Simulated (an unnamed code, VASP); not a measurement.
## Two plane-wave programs on ZnSe

POSCAR

```
ZnSe
1.0
    0.0000000000      2.8324206844      2.8040964775
    2.8324206844      0.0000000000      2.8040964775
    2.8324206844      2.8324206844      0.0000000000
Zn Se
1 1
Direct
    0.0000000000      0.0000000000      0.0000000000
    0.2500000000      0.2500000000      0.2500000000
```

Contents of INCAR.step1:

```
  PREC = Accurate
  ENCUT = 520
  ISMEAR = 0
  SIGMA = 0.01
  LREAL = False
  LASPH = True
  NELM = 150
  MAGMOM = 0 0 0 0 0 0
  LSORBIT = True
  GGA_COMPAT = False
  NBANDS = 30
  GGA = PE
  ALGO = Normal
  EDIFF = 1E-4
  LWAVE = True
  LCHARG = False
```

INCAR.step2

```
  PREC = Accurate
  ENCUT = 520
  EDIFF = 1E-6
  ISMEAR = 0
  SIGMA = 0.01
  LREAL = False
  LASPH = True
  NELM = 150
  ALGO = Normal
  ISIF = 2
  LWAVE = False
  LCHARG = False
  MAGMOM = 0 0 0 0 0 0
  LORBIT = 11
  LSORBIT = True
  GGA_COMPAT = False
  LORBMOM = True
  METAGGA = R2SCAN
  LMIXTAU = True
  NBANDS = 30
  ISTART = 1
```

File KPOINTS:

```
Automatic mesh
0
Gamma
  8 8 8
```

Input for the unnamed code:

```yaml
crystal:
  lattice:
    - [0.0, 2.8324206844, 2.8040964775]
    - [2.8324206844, 0.0, 2.8040964775]
    - [2.8324206844, 2.8324206844, 0.0]
  atoms:
    - { symbol: Zn, position: [0.0, 0.0, 0.0] }
    - { symbol: Se, position: [0.25, 0.25, 0.25] }
kpoints:
  mp_grid: { grid: [8, 8, 8] }
  band_path:
    path:
      - [0.0, 0.0, 0.0]
      - [-0.5, -0.5, 0.0]
      - [-0.375, -0.375, 0.25]
      - [-0.375, 0.0, 0.375]
      - [0.0, 0.0, 0.5]
      - [-0.5, -0.25, 0.25]
    npoints: 1
hamiltonian:
  xc: r2scan
scf:
  occupations: { method: fixed }
  n_extra_bands: 8
magnetization:
  noncollinear: true
  spin_orbit: true
output:
  forces: true
  stress: true
  eigenvalues: true
```

Change from the starting cell: uniaxial_z strain -1.0%.

Alike in both runs: task single point; functional r2SCAN; k mesh 8 × 8 × 8; non-collinear spin, spin-orbit coupling.

|  | VASP | unnamed code |
| --- | --- | --- |
| version | VASP 6.6.1 | unnamed code |
| potentials or method | VASP PAW PBE potentials, release 64 (Zn, Se) | plane waves, PAW |
| plane-wave cutoff (eV) | 520 | 500 |
| occupations | gaussian, width 0.01 eV | fixed |
| valence electrons in the cell | 18 | 28 |

The unnamed code gave:

- pressure (GPa): 0.7
- traceless stress, the component that is largest in VASP (GPa): 0.24

**Question.** Which values does VASP return?

**Answer.** Pressure (GPa): 0.8; traceless stress, the component that is largest in VASP (GPa): 0.26.

VASP's potentials were made for PBE, not for r2SCAN. VASP's potentials hold 18 valence electrons a cell and the unnamed code's 28, so a difference there can come from the potentials and not from the codes.

Run times:

- unnamed code: 8.6 s of wall time on 1 NVIDIA H100 GPU, with 2 threads of an AMD EPYC 7R13 (Zen 3).

Each run was timed once on a host shared with other jobs, which can slow it. A time includes anything else that the run computed. The unnamed code was a development build. These times show the scale of the cost.
